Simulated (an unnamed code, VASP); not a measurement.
# One calculation of P, two programs

```
CELL_PARAMETERS angstrom
3.31043 0.00000 0.00000
0.00000 4.55777 0.00000
0.00000 0.00000 28.40870
ATOMIC_POSITIONS crystal
P 0.50000 0.91372 0.26400
P 0.00000 0.58628 0.26400
P 0.50000 0.08628 0.33874
P 0.00000 0.41372 0.33874
P 0.00000 0.91372 0.46263
P 0.50000 0.58628 0.46263
P 0.00000 0.08628 0.53737
P 0.50000 0.41372 0.53737
P 0.50000 0.91372 0.66126
P 0.00000 0.58628 0.66126
P 0.50000 0.08628 0.73600
P 0.00000 0.41372 0.73600
```

Alike in both runs: task single point; functional PBE; k mesh 10 × 8 × 1; occupations gaussian, width 0.05 eV; no spin polarisation.

|  | VASP | unnamed code |
| --- | --- | --- |
| version | VASP 6.6.1 | unnamed code |
| potentials or method | VASP PAW PBE potentials, release 64 (P) | scalar-relativistic, plane waves, PAW |
| plane-wave cutoff (eV) | 520 | 420 |
| valence electrons in the cell | 60 | 60 |

The unnamed code gave:

| Quantity | Value |
| --- | --- |
| gap on the k mesh at the Fermi level (eV) | 0.38 |
| least direct gap on the mesh (eV) | 0.38 |
| rms of the force components (eV/Å) | 0.016 |

Question: What did VASP give for the same quantities?

Answer: gap on the k mesh at the Fermi level (eV): 0.40; least direct gap on the mesh (eV): 0.40; rms of the force components (eV/Å): 0.043.

Atom by atom the forces differ by 0.029 eV/Å (rms over components). With one functional, cell and mesh, what is left measures potentials, basis and numerics.

Time and hardware:

|  | VASP | unnamed code |
| --- | --- | --- |
| wall time | not given | 144 s |
| run on | 2 cores (one MPI rank each) | 1 thread |
| processor | Intel Xeon 6975P-C (Granite Rapids) | Intel Xeon at 2.5 GHz (Skylake/Cascade Lake) |
| launch command | `mpirun -np 2 vasp_std > vasp.out` | `dft run input.yaml --threads 1 --pin off --max-ram 2560MiB --backend cpu --events-out ev --progress --plain --runs-dir out` |

Each time is that of a single run on a shared host, so it is rough. A run may also have computed things that aren't shown. The unnamed code was a development build.
